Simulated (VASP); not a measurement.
Wanted: the native input for a VASP 6.6.1 run.

```yaml
Task: single point
Functional: PBE
Potentials_or_basis: VASP PAW PBE potentials, release 64 (Si, C)
Cutoff: 600 eV
k_mesh: 10 × 10 × 3
Occupations: gaussian, width 0.01 eV
Spin: no spin polarisation
Dipole_correction: no
Further_INCAR_settings: ALGO = Normal; EDIFF = 1e-06; NBANDS = 26
```

The structure of SiC lies in POSCAR:

```
SiC
1.0
    3.0939615128      0.0000000290      0.0000000000
   -1.5469807815      2.6794492539      0.0000000000
    0.0000000000      0.0000000000     10.1287833594
Si C
4 4
Direct
    0.6666666671      0.3333333334      0.9378448601
    0.3333333337      0.6666666671      0.4378448600
    0.0000000000      0.0000000000      0.6879001300
    0.0000000000      0.0000000000      0.1879001300
    0.6666666671      0.3333333334      0.7498071200
    0.3333333337      0.6666666671      0.2498071200
    0.0000000000      0.0000000000      0.5004468900
    0.0000000000      0.0000000000      0.0004468900
```

These files were run (other wordings do the same):

INCAR

```
SYSTEM = SiC
PREC = Accurate
ENCUT = 600
EDIFF = 1E-6
ISMEAR = 0
SIGMA = 0.01
LREAL = .FALSE.
LASPH = .TRUE.
NELM = 120
ALGO = Normal
ISIF = 2
LWAVE = .FALSE.
LCHARG = .FALSE.
GGA = PE
NBANDS = 26
GGA_COMPAT = .FALSE.
```

KPOINTS

```
Automatic mesh
0
G
  10 10 3
  0 0 0
```

Potentials or basis: VASP PAW PBE potentials, release 64 (Si, C).

Command:

```bash
$ cat potpaw_PBE.64/Si/POTCAR potpaw_PBE.64/C/POTCAR > POTCAR
$ mpirun -np 1 vasp_std > vasp.out
```

It gave:

| Property | Result |
| --- | --- |
| Pressure | -0.2 GPa |
| Band gap on the k mesh | 2.22 eV (least direct gap 3.34 eV) |

Run time: 55 s on 1 thread of Intel Xeon 8481C, on a shared host, peak memory 0.26 GiB.
